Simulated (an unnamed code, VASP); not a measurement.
Two plane-wave programs on Cl

```
Cl
1.0
     8.43433    0.00000    0.00000
     0.00000    8.43433    0.00000
     0.00000    0.00000    8.43433
Cl
16
Direct
  0.00636 0.13784 0.32307
  0.99128 0.11833 0.08023
  0.57241 0.34688 0.45270
  0.34694 0.29061 0.39358
  0.12237 0.36723 0.75877
  0.01325 0.15830 0.72126
  0.47983 0.77136 0.56908
  0.48893 0.76724 0.32313
  0.92058 0.62751 0.19065
  0.77965 0.54143 0.02007
  0.47471 0.24022 0.06393
  0.57730 0.20315 0.85136
  0.26017 0.88142 0.97994
  0.46959 0.76146 0.96973
  0.10141 0.75767 0.58071
  0.85545 0.76696 0.59210
```

Alike in both runs: functional PBE; k mesh 1 × 1 × 1; occupations fermi-dirac, width 0.05 eV; no spin polarisation.

The unnamed code relaxed the structure, and its values are those at the end. VASP's run is a single point on that final structure, the one shown.

|  | VASP | unnamed code |
| --- | --- | --- |
| version | VASP 6.6.1 | unnamed code |
| potentials or method | VASP PAW PBE potentials, release 64 (Cl) | scalar-relativistic, plane waves, PAW |
| plane-wave cutoff (eV) | 520 | 420 |
| valence electrons in the cell | 112 | 112 |

|  | VASP | unnamed code | unnamed code less VASP |
| --- | --- | --- | --- |
| gap on the k mesh at the Fermi level (eV) | 2.27 | 2.22 | -0.053 |
| rms of the force components (eV/Å) | 0.123 | 0.043 | -0.0792 |

Cost of the runs:

- unnamed code: 36 s of wall time on 1 thread of an Arm Neoverse V2, started by `dft run input.yaml --threads 1 --pin off --max-ram 3072MiB --backend cpu --events-out ev --progress --plain --runs-dir out`.

Each time is that of a single run on a host shared with other jobs, which can slow it. The unnamed code's time covers its whole relaxation, of 14 steps. The unnamed code was a development build.
